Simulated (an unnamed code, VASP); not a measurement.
# Two plane-wave programs on Te

The input INCAR:

```
SYSTEM = Te
ALGO = Normal
EDIFF = 1E-7
ENCUT = 520
GGA = PE
ISIF = 2
ISMEAR = -1
LASPH = .True.
LCHARG = .False.
LREAL = .False.
LWAVE = .False.
NBANDS = 13
NELM = 100
PREC = Accurate
SIGMA = 0.1
```

KPOINTS

```
k-points
0
Gamma
  10 10 10
  0 0 0
```

File POSCAR:

```
Te
1.0
    0.0000000000      2.7532887992      2.7532887992
    2.7532887992      0.0000000000      2.7532887992
    2.7532887992      2.7532887992      0.0000000000
Te
2
Direct
   -0.1250000000     -0.1250000000     -0.1250000000
    0.1250000000      0.1250000000      0.1250000000
```

Input for the unnamed code:

```yaml
crystal:
  lattice:
    - [0.0, 2.7532887992, 2.7532887992]
    - [2.7532887992, 0.0, 2.7532887992]
    - [2.7532887992, 2.7532887992, 0.0]
  atoms:
    - { symbol: Te, position: [-0.125, -0.125, -0.125] }
    - { symbol: Te, position: [0.125, 0.125, 0.125] }
kpoints:
  mp_grid: { grid: [10, 10, 10] }
  band_path:
    path:
      - [0.0, 0.0, 0.0]
      - [0.5, 0.0, 0.5]
      - [0.625, 0.25, 0.625]
      - [0.375, 0.375, 0.75]
      - [0.0, 0.0, 0.0]
      - [0.5, 0.5, 0.5]
      - [0.5, 0.25, 0.75]
      - [0.5, 0.0, 0.5]
    npoints: 8
scf:
  occupations: { method: fermi_dirac, width: 0.1 }
hamiltonian:
  xc: pbe
  pseudopotentials: { kind: paw }
output:
  forces: true
  stress: true
  eigenvalues: true
  populations: true
  dos: { projected: true, de: 0.2, e_range: [-14, 8] }
  write_density: true
  write_potential: true
  elf: true
  volumetric_format: npy
```

Change from the starting cell: volume scaled by 0.45, PAW files.

Alike in both runs: task single point; functional PBE; k mesh 10 × 10 × 10; occupations fermi-dirac, width 0.1 eV; no spin polarisation.

|  | VASP | unnamed code |
| --- | --- | --- |
| version | VASP 6.6.1 | unnamed code |
| potentials or method | VASP PAW PBE potentials, release 64 (Te) | PAW with the unnamed code's default frozen-core files, scalar-relativistic |
| plane-wave cutoff (eV) | 520 | 420 |
| valence electrons in the cell | 12 | 32 |

|  | VASP | unnamed code | unnamed code less VASP |
| --- | --- | --- | --- |
| pressure (GPa) | 117.3 | 115.9 | -1.36 |

Both programs put the cell under a high pressure, so it lies far from rest at this level. With one functional, cell and mesh, what is left measures potentials, basis and numerics. VASP's potentials hold 12 valence electrons a cell and the unnamed code's 32, so a difference there can come from the potentials and not from the codes.

Neither program's run includes spin-orbit coupling. Noted on VASP's run: the cell as given lies far from equilibrium.

Run times:

- unnamed code: 1.8 s of wall time on 1 thread of an Intel Xeon 6975P-C (Granite Rapids), started by `dft run input.yaml --threads 1 --pin off --max-ram 2048MiB --backend cpu --events-out ev --progress --plain --runs-dir out`.

Each run was timed once on a shared host, so it is rough. A time includes anything else that the run computed. The unnamed code was a development build. These times show the scale of the cost.
